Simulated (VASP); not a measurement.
Runs of VASP 6.6.1 on CoSn. The structure is that of space group P6/mmm (No. 191), or close to it. The cells are those of the table. 

| task | level | cell | cutoff (eV) | gap on the mesh (eV) | pressure (GPa) |
| --- | --- | --- | --- | --- | --- |
| single point | PBE | a = 5.242, b = 5.242, c = 4.189 Å, angles 90.0, 90.0, 120.0°, 6 atoms | 600 | none | (a) |
| single point | PBE | a = 5.296, b = 5.296, c = 4.235 Å, angles 90.0, 90.0, 120.0°, 6 atoms | 600 | none | -0.1 |
| single point | r2SCAN | a = 5.242, b = 5.242, c = 4.189 Å, angles 90.0, 90.0, 120.0°, 6 atoms | 660 | none | 0.3 |
| relaxation of cell and atoms | PBE | relaxed from a = 5.246, b = 5.246, c = 4.188 Å, angles 90.0, 90.0, 120.0°, 6 atoms | 600 | none | 0.0 |

Alike in all rows: potentials or basis VASP PAW PBE potentials, release 64 (Co, Sn_d); no spin polarisation; k mesh 6 × 6 × 6; smearing fermi-dirac 0.02 eV.

Problem. Fill in the values left out.

Solution. (a) 4.2.

Caveats: spin-orbit coupling is left out, which moves the levels of the heavy elements; the run has no spin polarisation; the cell stands under pressure (at least some runs); the PAW data sets were made with another functional, which shifts forces and pressure a little (at least some runs).

A k mesh can miss the band edges, and the runs leave out spin-orbit coupling on Sn.

A gap of «none» marks levels without a gap at the run's occupations.

Wall time of the runs with 6 atoms in the input: PBE single point (2 runs), 2.4 to 3.6 min each; PBE cell relaxation, 14 min; r2SCAN single point, 14 min. They ran on one MPI rank of virtual AMD Turin. Launch command: `mpirun -np 1 vasp_std > vasp.out`. Each time covers all that its run computed. The hosts were shared with other jobs.
